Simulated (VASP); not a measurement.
# Ru2Pt (F-43m) in VASP: a series of runs

Runs on Ru2Pt. Level: PBE. Tasks: single point, relaxation of cell and atoms.

Everything below comes from runs of VASP 6.6.1. Logs are shortened: lines on timing, memory, paths and dates and some standing lists are left out, and cuts for length are marked.

### Step 1. The cell of the first run

It takes space group F-43m (No. 216, cubic). The conventional cell has a = 5.898 Å, b = 5.898 Å, c = 5.898 Å, α = 90.00°, β = 90.00°, γ = 90.00°. Ru (site symmetry -43m) has 4 Pt at 2.55 Å and 4 Ru at 2.55 Å within 3.4 Å. Ru (site symmetry -43m) has 4 Ru at 2.55 Å and 6 Pt at 2.95 Å within 3.4 Å. Pt (site symmetry -43m) has 10 Ru at 2.55 to 2.95 Å within 3.4 Å.

The cell was generated, and may not be a known phase.

### Step 2. Single point, PBE

INCAR

```
PREC = Accurate
ENCUT = 500
EDIFF = 1E-6
ISMEAR = 0
SIGMA = 0.2
LREAL = False
LASPH = True
NELM = 120
ALGO = Normal
ISIF = 2
LWAVE = False
LCHARG = True
GGA = PE
LELF = True
LVHAR = True
NBANDS = 26
GGA_COMPAT = False
```

KPOINTS

```
Automatic mesh
0
Gamma
  6 6 6
```

POSCAR

```
Ru2Pt
1.0
    0.0000000000      2.9492423146      2.9492423146
    2.9492423146      0.0000000000      2.9492423146
    2.9492423146      2.9492423146      0.0000000000
Ru Pt
2 1
Direct
    0.7500000000      0.7500000000      0.7500000000
    0.5000000000      0.5000000000      0.5000000000
    0.0000000000      0.0000000000      0.0000000000
```

Potentials or basis: VASP PAW PBE potentials, release 64 (Ru_pv, Pt).

Launch:

```
$ cat potpaw_PBE.64/Ru_pv/POTCAR potpaw_PBE.64/Pt/POTCAR > POTCAR
$ mpirun -np 1 vasp_std > vasp.out
```

OUTCAR:

```text
PREC = Accurate
   ENCUT = 500
   EDIFF = 1E-6
   ISMEAR = 0
   LREAL = False
   LASPH = True
   NELM = 120
   ISIF = 2
   GGA = PE

 ion  position               nearest neighbor table
   1  0.750  0.750  0.750-   2 2.55   3 2.55   2 2.55   2 2.55   2 2.55   3 2.55   3 2.55   3 2.55

   2  0.500  0.500  0.500-   1 2.55   1 2.55   1 2.55   1 2.55   3 2.95   3 2.95   3 2.95   3 2.95
                             3 2.95   3 2.95
   3  0.000  0.000  0.000-   1 2.55   1 2.55   1 2.55   1 2.55   2 2.95   2 2.95   2 2.95   2 2.95
                             2 2.95   2 2.95

  LATTYP: Found a face centered cubic cell.
 ALAT       =     5.8984846292

  Lattice vectors:

 A1 = (   0.0000000000,   2.9492423146,   2.9492423146)
 A2 = (   2.9492423146,   0.0000000000,   2.9492423146)
 A3 = (   2.9492423146,   2.9492423146,   0.0000000000)

Analysis of symmetry for initial positions (statically):
=====================================================================
 Subroutine PRICEL returns:
 Original cell was already a primitive cell.

 Routine SETGRP: Setting up the symmetry group for a
 face centered cubic supercell.

 Subroutine GETGRP returns: Found 24 space group operations
 (whereof 24 operations were pure point group operations)
 out of a pool of 48 trial point group operations.

The static configuration has the point symmetry T_d .

Analysis of symmetry for dynamics (positions and initial velocities):
=====================================================================
 Subroutine PRICEL returns:
 Original cell was already a primitive cell.

 Routine SETGRP: Setting up the symmetry group for a
 face centered cubic supercell.

 Subroutine GETGRP returns: Found 24 space group operations
 (whereof 24 operations were pure point group operations)
 out of a pool of 48 trial point group operations.

The dynamic configuration has the point symmetry T_d .

 Subroutine INISYM returns: Found 24 space group operations
 (whereof 24 operations are pure point group operations),
 and found     1 'primitive' translations

----------------------------------------------------------------------------------------

                                     Primitive cell

  volume of cell :      51.3052

[... 75 lines left out ...]
   ISPIN  =      1    spin polarized calculation?
   LNONCOLLINEAR =      F non collinear calculations
   LSORBIT =      F    spin-orbit coupling
   LASPH  =      T    aspherical Exc in radial PAW
   ENCUT  =  500.0 eV  36.75 Ry    6.06 a.u.   7.60  7.60  7.60*2*pi/ulx,y,z
   NELM   =    120;   NELMIN=  2; NELMDL= -5     # of ELM steps
   EDIFF  = 0.1E-05   stopping-criterion for ELM
   LREAL  =      F    real-space projection
   EDIFFG = 0.1E-04   stopping-criterion for IOM
   NSW    =      0    number of steps for IOM
   IBRION =     -1    ionic relax: 0-MD 1-quasi-New 2-CG
   NFREE  =      0    steps in history (QN), initial steepest desc. (CG)
   ISIF   =      2    stress and relaxation
   ISYM   =      2    0-nonsym 1-usesym 2-fastsym
   POTIM  = 0.5000    time-step for ionic-motion
   TEBEG  =    0.0;   TEEND  =   0.0 temperature during run
   PSTRESS=    0.0 pullay stress
   NELECT =      38.0000    total number of electrons
   NUPDOWN=      -1.0000    fix difference up-down
   EMIN   =  10.00;   EMAX   =-10.00  energy-range for DOS
   EFERMI =   0.00;   METHOD = LEGACY
   ISMEAR =     0;   SIGMA  =   0.20  broadening in eV -4-tet -1-fermi 0-gaus
   EFERMI_NEDOS =   21; number of points for ismear=-14 and -15
   IALGO  =     38    algorithm
   IMIX   =      4    mixing-type and parameters
     AMIX     =   0.40;   BMIX     =  1.00
     AMIX_MAG =   1.60;   BMIX_MAG =  1.00
  volume/ion in A,a.u.               =      17.10       115.41
  Fermi-wavevector in a.u.,A,eV,Ry     =   1.481206  2.799074 29.850806  2.193972
  Thomas-Fermi vector in A             =   2.595145
   LORBIT       =      0    0 simple, 1 ext, 2 COOP (PROOUT), +10 PAW based schemes
   GGA     = PE    functional components
   LHFCALC =     F    Hartree Fock is set to
   AEXX    =    0.0000 exact exchange contribution
   IVDW    =     0    specifies the selected vdW correction
   LEPSILON=     F    determine dielectric tensor
   LRPA    =     F    only Hartree local field effects (RPA)
 non-spin polarized calculation
 Gauss-broadening in eV      SIGMA  =   0.20
  energy-cutoff  :      500.00
  volume of cell :       51.31
 maximum number of plane-waves:      1315
   NGX = 15   NGY = 15   NGZ = 15

 number of electron      38.0000012 magnetization

 Free energy of the ion-electron system (eV)
  ---------------------------------------------------
  ext. energy  EPLUGINS =         0.00000000
  ---------------------------------------------------
  free energy    TOTEN  =       -22.65544778 eV

  energy without entropy =      -22.55183388  energy(sigma->0) =      -22.60364083

 E-fermi :   9.3590     XC(G=0): -12.4920

 val. band max:        9.3547974301   @ k =  -0.1667   0.1667   0.0000
 cond. band min:       9.3596878866   @ k =   0.5000   0.0000   0.0000
 fundamental gap:      0.0048904565
 Fermi energy:         9.3590068156

 k-point     1 :       0.0000    0.0000    0.0000
  band No.  band energies     occupation
      1     -33.8860      2.00000
      2     -33.8860      2.00000
      3     -33.8860      2.00000
      4     -33.3187      2.00000
      5     -33.3187      2.00000
      6     -33.3187      2.00000
[... 453 lines left out ...]
     25      12.0256      0.00000
     26      19.6428      0.00000

------------------------ aborting loop because EDIFF is reached ----------------------------------------

  FORCE on cell =-STRESS in cart. coord.  units (eV):
  Direction    XX          YY          ZZ          XY          YZ          ZX
  --------------------------------------------------------------------------------------
  -------------------------------------------------------------------------------------
  Total       -0.0270123     -0.0270123     -0.0270123      0.0000000     -0.0000000     -0.0000000
  in kB       -0.8435487     -0.8435487     -0.8435487      0.0000000     -0.0000000     -0.0000000
  external PRESSURE =      -0.8435487 kB  Pullay stress =       0.0000000 kB

 VOLUME and BASIS-vectors are now :
 -----------------------------------------------------------------------------
  energy-cutoff  :      500.00
  volume of cell :       51.31
      direct lattice vectors                 reciprocal lattice vectors
     0.000000000  2.949242315  2.949242315    -0.169535069  0.169535069  0.169535069
     2.949242315  0.000000000  2.949242315     0.169535069 -0.169535069  0.169535069
     2.949242315  2.949242315  0.000000000     0.169535069  0.169535069 -0.169535069

 POSITION                                       TOTAL-FORCE (eV/Angst)
 -----------------------------------------------------------------------------------
      4.42386      4.42386      4.42386        -0.000000     -0.000000     -0.000000
      2.94924      2.94924      2.94924         0.000000     -0.000000     -0.000000
      0.00000      0.00000      0.00000        -0.000000      0.000000      0.000000
 -----------------------------------------------------------------------------------
    total drift:                                0.000000      0.000000      0.000000

  FREE ENERGIE OF THE ION-ELECTRON SYSTEM (eV)
  ---------------------------------------------------
  free  energy   TOTEN  =       -22.6554477753 eV

  energy  without entropy=      -22.5518338805  energy(sigma->0) =      -22.60364083
```

stdout:

```text
POSCAR found type information on POSCAR RuPt
 POSCAR found :  2 types and       3 ions
 scaLAPACK will be used
 LDA part: xc-table for (Slater+PW92), standard interpolation
 POSCAR, INCAR and KPOINTS ok, starting setup
 FFT: planning ... GRIDC
 FFT: planning ... GRID_SOFT
 FFT: planning ... GRID
 WAVECAR not read
 entering main loop
```

Wall time 28 s (1 thread of Intel Xeon 8481C, shared host); peak memory 0.17 GiB.

What came out:

```
Free energy            : -22.6554 eV
Pressure               : -0.1 GPa
Band gap on the k mesh : zero (bands 19 and 20 overlap by 0.35 eV)
```

Levels at points of the mesh, in eV from the Fermi level:
| k point | band 16 | band 17 | band 18 | band 19 | band 20 | band 21 | band 22 | band 23 |
| --- | --- | --- | --- | --- | --- | --- | --- | --- |
| (0.00, 0.00, 0.00) | -0.12 | -0.12 | 0.18 | 0.18 | 0.18 | 0.66 | 0.66 | 9.52 |
| (0.50, 0.00, 0.00) | -2.20 | -2.20 | -1.51 | 0.00 | 0.00 | 0.83 | 0.83 | 2.00 |
| (0.50, 0.50, 0.00) | -1.88 | -0.84 | -0.36 | 0.30 | 1.15 | 1.15 | 1.57 | 1.87 |

Caveat: spin-orbit coupling is left out, which moves the levels of the heavy elements.

### Step 3. Relaxation of cell and atoms, PBE

This run uses another cell than the first one, of 13.22 Å³/atom.

INCAR

```
PREC = Accurate
ENCUT = 500
EDIFF = 1E-7
ISMEAR = 0
SIGMA = 0.2
LREAL = F
LASPH = T
NELM = 120
ALGO = Normal
ISIF = 3
LWAVE = F
LCHARG = F
GGA = PE
IBRION = 2
NSW = 36
EDIFFG = -0.08
GGA_COMPAT = F
NELMIN = 4
```

KPOINTS

```
regular mesh
0
Gamma
  6 6 6
```

POSCAR

```
Ru2Pt
1.0
    0.0000000000      2.7064001300      2.7064001300
    2.7064001300      0.0000000000      2.7064001300
    2.7064001300      2.7064001300      0.0000000000
Ru Pt
2 1
Direct
    0.7500000000      0.7500000000      0.7500000000
    0.5000000000      0.5000000000      0.5000000000
    0.0000000000      0.0000000000      0.0000000000
```

Potentials or basis: VASP PAW PBE potentials, release 64 (Ru_pv, Pt).

Launch:

```
$ cat potpaw_PBE.64/Ru_pv/POTCAR potpaw_PBE.64/Pt/POTCAR > POTCAR
$ mpirun -np 1 vasp_std > vasp.out
```

Run time: 2.1 min. Hardware: 1 thread of Intel Xeon (Emerald Rapids), shared host; peak memory 0.17 GiB.

The run converged. Its results:

```
Free energy                           : -22.6438 eV
Relaxed volume                        : 17.08 Å³/atom
Relaxed cell                          : a = 4.169 Å, b = 4.169 Å, c = 4.169 Å, α = 60.00°, β = 60.00°, γ = 60.00°
Space group after relaxing (to 0.1 Å) : F-43m (No. 216)
Pressure after relaxing               : -0.1 GPa
Band gap on the k mesh                : zero (bands 19 and 20 overlap by 0.35 eV)
```

Final structure:
```
Ru Pt
1.0
     0.00000    2.94799    2.94799
     2.94799    0.00000    2.94799
     2.94799    2.94799    0.00000
Ru Pt
2 1
Direct
  0.75000 0.75000 0.75000
  0.50000 0.50000 0.50000
  0.00000 0.00000 0.00000
```

Levels at points of the mesh, in eV from the Fermi level:
```
           k point  band 15  band 16  band 17  band 18  band 19  band 20  band 21  band 22  band 23
(0.00, 0.00, 0.00)    -3.35    -0.12    -0.12     0.18     0.18     0.18     0.66     0.66     9.52
(0.50, 0.00, 0.00)    -2.89    -2.20    -2.20    -1.52     0.00     0.00     0.83     0.83     2.00
(0.50, 0.50, 0.00)    -2.14    -1.88    -0.84    -0.36     0.31     1.15     1.15     1.57     1.88
```

Caveat: the volume moved by over 15 % at a fixed basis, so the end points are rough; spin-orbit coupling is left out, which moves the levels of the heavy elements.
